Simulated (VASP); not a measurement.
# LaP (Fm-3m) in VASP: further runs

LaP is run at these levels: LDA; tasks: single point.

Program: VASP 6.6.1. These are calculated values, not measurements. Logs are shortened: lines on timing, memory, paths and dates and some standing lists are left out, and cuts for length are marked.

**1. The cell of the first run**

It takes space group Fm-3m (No. 225, cubic). The conventional cell has a = 5.939 Å, b = 5.939 Å, c = 5.939 Å, α = 90.00°, β = 90.00°, γ = 90.00°. Within 3.9 Å of La (site symmetry m-3m) lie 6 P at 2.97 Å. Within 3.9 Å of P (site symmetry m-3m) lie 6 La at 2.97 Å.

**2. Single point, LDA**

The input, INCAR:

```
PREC = Accurate ; ENCUT = 500
EDIFF = 1E-6 ; ISMEAR = 0
SIGMA = 0.1 ; LREAL = F
LASPH = T ; NELM = 200
ALGO = Normal ; ISIF = 2
LWAVE = F ; LCHARG = T
LELF = T ; LVHAR = T
NBANDS = 15 ; GGA_COMPAT = F
LMAXMIX = 6
```

The input, KPOINTS:

```
regular mesh
0
Gamma
  14 14 14
```

The input, POSCAR:

```
LaP
1.0
    0.0000000000      2.9694198622      2.9694198622
    2.9694198622      0.0000000000      2.9694198622
    2.9694198622      2.9694198622      0.0000000000
La P
1 1
Direct
    0.0000000000      0.0000000000      0.0000000000
    0.5000000000      0.5000000000      0.5000000000
```

Potentials or basis: VASP PAW LDA potentials, release 64 (La, P).

Command:

```sh
$ cat potpaw_LDA.64/La/POTCAR potpaw_LDA.64/P/POTCAR > POTCAR
$ mpirun -np 1 vasp_std > vasp.out
```

OUTCAR:

```text
PREC = Accurate
   ENCUT = 500
   EDIFF = 1E-6
   ISMEAR = 0
   LREAL = F
   LASPH = T
   NELM = 200
   ISIF = 2

 ion  position               nearest neighbor table
   1  0.000  0.000  0.000-   2 2.97   2 2.97   2 2.97   2 2.97   2 2.97   2 2.97
   2  0.500  0.500  0.500-   1 2.97   1 2.97   1 2.97   1 2.97   1 2.97   1 2.97

  LATTYP: Found a face centered cubic cell.
 ALAT       =     5.9388397244

  Lattice vectors:

 A1 = (   0.0000000000,   2.9694198622,   2.9694198622)
 A2 = (   2.9694198622,   0.0000000000,   2.9694198622)
 A3 = (   2.9694198622,   2.9694198622,   0.0000000000)

Analysis of symmetry for initial positions (statically):
=====================================================================
 Subroutine PRICEL returns:
 Original cell was already a primitive cell.

 Routine SETGRP: Setting up the symmetry group for a
 face centered cubic supercell.

 Subroutine GETGRP returns: Found 48 space group operations
 (whereof 48 operations were pure point group operations)
 out of a pool of 48 trial point group operations.

The static configuration has the point symmetry O_h .

Analysis of symmetry for dynamics (positions and initial velocities):
=====================================================================
 Subroutine PRICEL returns:
 Original cell was already a primitive cell.

 Routine SETGRP: Setting up the symmetry group for a
 face centered cubic supercell.

 Subroutine GETGRP returns: Found 48 space group operations
 (whereof 48 operations were pure point group operations)
 out of a pool of 48 trial point group operations.

The dynamic configuration has the point symmetry O_h .

 Subroutine INISYM returns: Found 48 space group operations
 (whereof 48 operations are pure point group operations),
 and found     1 'primitive' translations

----------------------------------------------------------------------------------------

                                     Primitive cell

  volume of cell :      52.3654

  direct lattice vectors                    reciprocal lattice vectors
     0.000000000  2.969419862  2.969419862    -0.168383059  0.168383059  0.168383059
     2.969419862  0.000000000  2.969419862     0.168383059 -0.168383059  0.168383059
     2.969419862  2.969419862  0.000000000     0.168383059  0.168383059 -0.168383059

  length of vectors
     4.199393842  4.199393842  4.199393842     0.291648013  0.291648013  0.291648013

  position of ions in fractional coordinates (direct lattice)
     0.000000000  0.000000000  0.000000000
     0.500000000  0.500000000  0.500000000

  ion indices of the primitive-cell ions
   primitive index   ion index
                 1           1
                 2           2

----------------------------------------------------------------------------------------

 KPOINTS: regular mesh

Automatic generation of k-mesh.
 Grid dimensions read from file:
 generate k-points for:   14   14   14

 Generating k-lattice:

  Cartesian coordinates                     Fractional coordinates (reciprocal lattice)
    -0.012027361  0.012027361  0.012027361     0.071428571  0.000000000  0.000000000
     0.012027361 -0.012027361  0.012027361     0.000000000  0.071428571  0.000000000
     0.012027361  0.012027361 -0.012027361     0.000000000  0.000000000  0.071428571

  Length of vectors
     0.020832001  0.020832001  0.020832001

  Shift w.r.t. Gamma in fractional coordinates (k-lattice)
     0.000000000  0.000000000  0.000000000

 Subroutine IBZKPT returns following result:
 ===========================================

 Found    104 irreducible k-points:

 Following reciprocal coordinates:
            Coordinates               Weight
  0.000000  0.000000  0.000000      1.000000
  0.071429  0.000000  0.000000      8.000000
  0.142857  0.000000  0.000000      8.000000
  0.214286  0.000000  0.000000      8.000000
  0.285714  0.000000  0.000000      8.000000
  0.357143  0.000000  0.000000      8.000000
[... 16 lines left out ...]
  0.214286  0.142857  0.000000     24.000000
  0.285714  0.142857  0.000000     24.000000
 [... further k-points ...]
   k-points           NKPTS =    104   k-points in BZ     NKDIM =    104   number of bands    NBANDS=     15
   number of dos      NEDOS =    301   number of ions     NIONS =      2
   total plane-waves  NPLWV =  32768
   dimension x,y,z NGX =    32 NGY =   32 NGZ =   32
   dimension x,y,z NGXF=    64 NGYF=   64 NGZF=   64
   ions per type =               1   1
   NGX,Y,Z   is equivalent  to a cutoff of  12.67, 12.67, 12.67 a.u.
   NGXF,Y,Z  is equivalent  to a cutoff of  25.34, 25.34, 25.34 a.u.
 SYSTEM =  unknown system
   PREC   = accura    normal or accurate (medium, high low for compatibility)
   ISTART =      0    job   : 0-new  1-cont  2-samecut
   ICHARG =      2    charge: 1-file 2-atom 10-const
   ISPIN  =      1    spin polarized calculation?
   LNONCOLLINEAR =      F non collinear calculations
   LSORBIT =      F    spin-orbit coupling
   LASPH  =      T    aspherical Exc in radial PAW
   ENCUT  =  500.0 eV  36.75 Ry    6.06 a.u.   7.66  7.66  7.66*2*pi/ulx,y,z
   NELM   =    200;   NELMIN=  2; NELMDL= -5     # of ELM steps
   EDIFF  = 0.1E-05   stopping-criterion for ELM
   LREAL  =      F    real-space projection
   EDIFFG = 0.1E-04   stopping-criterion for IOM
   NSW    =      0    number of steps for IOM
   IBRION =     -1    ionic relax: 0-MD 1-quasi-New 2-CG
   NFREE  =      0    steps in history (QN), initial steepest desc. (CG)
   ISIF   =      2    stress and relaxation
   ISYM   =      2    0-nonsym 1-usesym 2-fastsym
   POTIM  = 0.5000    time-step for ionic-motion
   TEBEG  =    0.0;   TEEND  =   0.0 temperature during run
   PSTRESS=    0.0 pullay stress
   NELECT =      16.0000    total number of electrons
   NUPDOWN=      -1.0000    fix difference up-down
   EMIN   =  10.00;   EMAX   =-10.00  energy-range for DOS
   EFERMI =   0.00;   METHOD = LEGACY
   ISMEAR =     0;   SIGMA  =   0.10  broadening in eV -4-tet -1-fermi 0-gaus
   EFERMI_NEDOS =   21; number of points for ismear=-14 and -15
   IALGO  =     38    algorithm
   IMIX   =      4    mixing-type and parameters
     AMIX     =   0.40;   BMIX     =  1.00
     AMIX_MAG =   1.60;   BMIX_MAG =  1.00
  volume/ion in A,a.u.               =      26.18       176.69
  Fermi-wavevector in a.u.,A,eV,Ry     =   1.102639  2.083685 16.542127  1.215812
  Thomas-Fermi vector in A             =   2.239085
   LORBIT       =      0    0 simple, 1 ext, 2 COOP (PROOUT), +10 PAW based schemes
   GGA     = CA    functional components
   LHFCALC =     F    Hartree Fock is set to
   AEXX    =    0.0000 exact exchange contribution
   IVDW    =     0    specifies the selected vdW correction
   LEPSILON=     F    determine dielectric tensor
   LRPA    =     F    only Hartree local field effects (RPA)
 non-spin polarized calculation
 Gauss-broadening in eV      SIGMA  =   0.10
  energy-cutoff  :      500.00
  volume of cell :       52.37
 maximum number of plane-waves:      1363
   NGX = 15   NGY = 15   NGZ = 15

 number of electron      16.0000001 magnetization

 Free energy of the ion-electron system (eV)
  ---------------------------------------------------
  ext. energy  EPLUGINS =         0.00000000
  ---------------------------------------------------
  free energy    TOTEN  =       -14.70875473 eV

  energy without entropy =      -14.70789528  energy(sigma->0) =      -14.70832500

 E-fermi :   6.7126     XC(G=0): -10.1160

 val. band max:        6.7089285521   @ k =   0.0714   0.0714   0.0000
 cond. band min:       6.7974970469   @ k =   0.0000   0.0000   0.0000
 fundamental gap:      0.0885684948
 Fermi energy:         6.7126102890

 k-point     1 :       0.0000    0.0000    0.0000
  band No.  band energies     occupation
      1     -24.7787      2.00000
      2      -8.3329      2.00000
      3      -8.3329      2.00000
      4      -8.3329      2.00000
      5      -2.5157      2.00000
      6       6.7975      0.22995
      7       6.7975      0.22995
      8       6.7975      0.22995
      9       8.4140      0.00000
     10       8.4140      0.00000
     11       8.4140      0.00000
     12       9.3243      0.00000
     13       9.3626      0.00000
     14       9.3626      0.00000
     15       9.9412      0.00000

 k-point     2 :       0.0714    0.0000    0.0000
  band No.  band energies     occupation
      1     -24.7757      2.00000
      2      -8.3816      2.00000
      3      -8.3360      2.00000
      4      -8.3360      2.00000
      5      -2.4349      2.00000
      6       6.5347      1.98811
      7       6.6249      1.78499
      8       6.6249      1.78499
      9       8.4139      0.00000
     10       8.4915      0.00000
     11       8.4915      0.00000
     12       9.4138      0.00000
     13       9.4626      0.00000
     14       9.4626      0.00000
     15       9.9499      0.00000

 k-point     3 :       0.1429    0.0000    0.0000
  band No.  band energies     occupation
      1     -24.7672      2.00000
      2      -8.5126      2.00000
      3      -8.3445      2.00000
      4      -8.3445      2.00000
      5      -2.2101      2.00000
      6       5.9334      2.00000
      7       6.2413      2.00000
      8       6.2413      2.00000
      9       8.4236      0.00000
     10       8.6907      0.00000
     11       8.6907      0.00000
     12       9.5849      0.00000
     13       9.6169      0.00000
     14       9.6169      0.00000
     15       9.9439      0.00000
[... 343 lines left out ...]
 k-point    23 :       0.2143    0.1429    0.0000
  band No.  band energies     occupation
      1     -24.7542      2.00000
      2      -8.6124      2.00000
      3      -8.3997      2.00000
      4      -8.3917      2.00000
      5      -1.9758      2.00000
      6       4.9855      2.00000
      7       6.3111      2.00000
      8       6.3849      2.00000
      9       7.7372      0.00000
     10       9.2160      0.00000
     11       9.2476      0.00000
     12       9.5348      0.00000
     13       9.6803      0.00000
     14       9.6891      0.00000
     15      10.0000      0.00000

 k-point    24 :       0.2857    0.1429    0.0000
  band No.  band energies     occupation
      1     -24.7422      2.00000
      2      -8.7602      2.00000
      3      -8.4182      2.00000
      4      -8.4050      2.00000
      5      -1.7353      2.00000
      6       4.6547      2.00000
      7       5.8749      2.00000
      8       6.0689      2.00000
      9       7.8816      0.00000
     10       9.3307      0.00000
     11       9.4016      0.00000
     12       9.6375      0.00000
     13       9.7199      0.00000
     14       9.7743      0.00000
     15       9.9759      0.00000

 [... further k-points ...]
[... 5 lines left out ...]
  --------------------------------------------------------------------------------------
  -------------------------------------------------------------------------------------
  Total       -0.0085786     -0.0085786     -0.0085786     -0.0000000     -0.0000000      0.0000000
  in kB       -0.2624725     -0.2624725     -0.2624725     -0.0000000     -0.0000000      0.0000000
  external PRESSURE =      -0.2624725 kB  Pullay stress =       0.0000000 kB

 VOLUME and BASIS-vectors are now :
 -----------------------------------------------------------------------------
  energy-cutoff  :      500.00
  volume of cell :       52.37
      direct lattice vectors                 reciprocal lattice vectors
     0.000000000  2.969419862  2.969419862    -0.168383059  0.168383059  0.168383059
     2.969419862  0.000000000  2.969419862     0.168383059 -0.168383059  0.168383059
     2.969419862  2.969419862  0.000000000     0.168383059  0.168383059 -0.168383059

 POSITION                                       TOTAL-FORCE (eV/Angst)
 -----------------------------------------------------------------------------------
      0.00000      0.00000      0.00000         0.000000      0.000000      0.000000
      2.96942      2.96942      2.96942         0.000000      0.000000      0.000000
 -----------------------------------------------------------------------------------
    total drift:                                0.000000     -0.000000     -0.000000

  FREE ENERGIE OF THE ION-ELECTRON SYSTEM (eV)
  ---------------------------------------------------
  free  energy   TOTEN  =       -14.7087547328 eV

  energy  without entropy=      -14.7078952750  energy(sigma->0) =      -14.70832500
```

Run time: 67 s. Hardware: 1 thread of Intel Xeon 8481C, shared host; peak memory 0.23 GiB.

What came out:

```
Free energy            : -14.7088 eV
Pressure               : 0.0 GPa
Band gap on the k mesh : zero (bands 8 and 9 overlap by 0.19 eV)
```

Levels at points of the mesh, in eV from the Fermi level:
```
           k point  band 6  band 7  band 8  band 9  band 10  band 11
(0.00, 0.00, 0.00)    0.08    0.08    0.08    1.70     1.70     1.70
(0.50, 0.00, 0.00)   -3.18   -1.77   -1.77    2.46     2.76     2.76
(0.50, 0.50, 0.00)   -0.79   -0.27   -0.07   -0.07     2.92     2.96
```

Caveat: semilocal functionals underestimate gaps, and a narrow one can read as zero; spin-orbit coupling is left out, which moves the levels of the heavy elements.

[end of part 1 of 2]

The gap in the log of VASP goes by the Fermi energy; the results here count the filled bands.